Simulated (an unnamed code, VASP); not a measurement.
**One calculation of Hf2N, two programs**

File INCAR:

```
SYSTEM = Hf2N
PREC     = Accurate       ! precision mode
ENCUT    = 520            ! plane-wave cutoff, eV
EDIFF    = 1E-7           ! SCF threshold, eV
ISMEAR   = 0              ! smearing method
SIGMA    = 0.15           ! smearing width, eV
LREAL    = .False.        ! projectors in reciprocal space
LASPH    = .True.         ! aspherical terms in the spheres
NELM     = 80             ! most SCF steps
ALGO     = Normal         ! electronic algorithm
ISIF     = 2              ! what is computed and relaxed
LWAVE    = .False.        ! write WAVECAR
LCHARG   = .True.         ! write CHGCAR
GGA      = PS             ! functional
LELF     = .True.         ! ELF
LVHAR    = .True.       
NBANDS   = 34             ! bands
```

File KPOINTS:

```
Automatic mesh
0
Gamma
  10 10 16
  0 0 0
```

POSCAR

```
Hf2N
1.0
    5.2101120689      0.0000000000      0.0000000000
    0.0000000000      5.2101120689      0.0000000000
    0.0000000000      0.0000000000      3.3341534618
Hf N
4 2
Direct
    0.2954633019      0.2954633019      0.0000000000
    0.7045366981      0.7045366981      0.0000000000
    0.7954633019      0.2045366981      0.5000000000
    0.2045366981      0.7954633019      0.5000000000
    0.0000000000      0.0000000000      0.0000000000
    0.5000000000      0.5000000000      0.5000000000
```

Input for the unnamed code:

```yaml
crystal:
  lattice:
    - [5.2101120689, 0.0, 0.0]
    - [0.0, 5.2101120689, 0.0]
    - [0.0, 0.0, 3.3341534618]
  atoms:
    - { symbol: Hf, position: [0.2954633019, 0.2954633019, 0.0] }
    - { symbol: Hf, position: [0.7045366981, 0.7045366981, 0.0] }
    - { symbol: Hf, position: [0.7954633019, 0.2045366981, 0.5] }
    - { symbol: Hf, position: [0.2045366981, 0.7954633019, 0.5] }
    - { symbol: "N", position: [0.0, 0.0, 0.0] }
    - { symbol: "N", position: [0.5, 0.5, 0.5] }
basis:
  ecutwfc: 420
kpoints:
  mp_grid: { grid: [10, 10, 16] }
hamiltonian:
  xc: pbesol
scf:
  occupations: { method: gaussian, width: 0.15 }
output:
  forces: true
  stress: true
  eigenvalues: true
  write_density: true
  write_potential: true
  elf: true
  volumetric_format: npy
```

Alike in both runs: task single point; functional PBEsol; k mesh 10 × 10 × 16; occupations gaussian, width 0.15 eV; no spin polarisation.

|  | VASP | unnamed code |
| --- | --- | --- |
| version | VASP 6.6.1 | unnamed code |
| potentials or method | VASP PAW PBE potentials, release 64 (Hf_pv, N) | scalar-relativistic, plane waves, PAW |
| plane-wave cutoff (eV) | 520 | 420 |
| valence electrons in the cell | 50 | 114 |

|  | VASP | unnamed code | unnamed code less VASP |
| --- | --- | --- | --- |
| gap on the k mesh at the Fermi level (eV) | none | none | - |
| pressure (GPa) | -1.0 | -0.1 | +0.97 |
| traceless stress, the component that is largest in VASP (GPa) | -9.26 | -9.11 | +0.157 |
| rms of the force components (eV/Å) | 0.035 | 0.037 | +0.0026 |

VASP's potentials were made for PBE, not for PBEsol. Atom by atom the forces differ by 0.003 eV/Å (rms over components). A gap of «none» marks a metal or a gap that the smearing closes. VASP's potentials hold 50 valence electrons a cell and the unnamed code's 114, so a difference there can come from the potentials and not from the codes.

Neither program's run includes spin-orbit coupling.

How long it took:

|  | unnamed code | VASP |
| --- | --- | --- |
| wall time | 27 s | not given |
| run on | 1 thread | 1 core |
| processor | AMD EPYC 9R45 (Zen 5) | Intel Xeon 6975P-C (Granite Rapids) |
| launch command | `dft run input.yaml --threads 1 --pin off --max-ram 2560MiB --backend cpu --events-out ev --progress --plain --runs-dir out` | `mpirun -np 1 vasp_std > vasp.out` |

Each time is that of a single run on a host shared with other jobs, which can slow it. A time includes anything else that the run computed. The unnamed code was a development build.
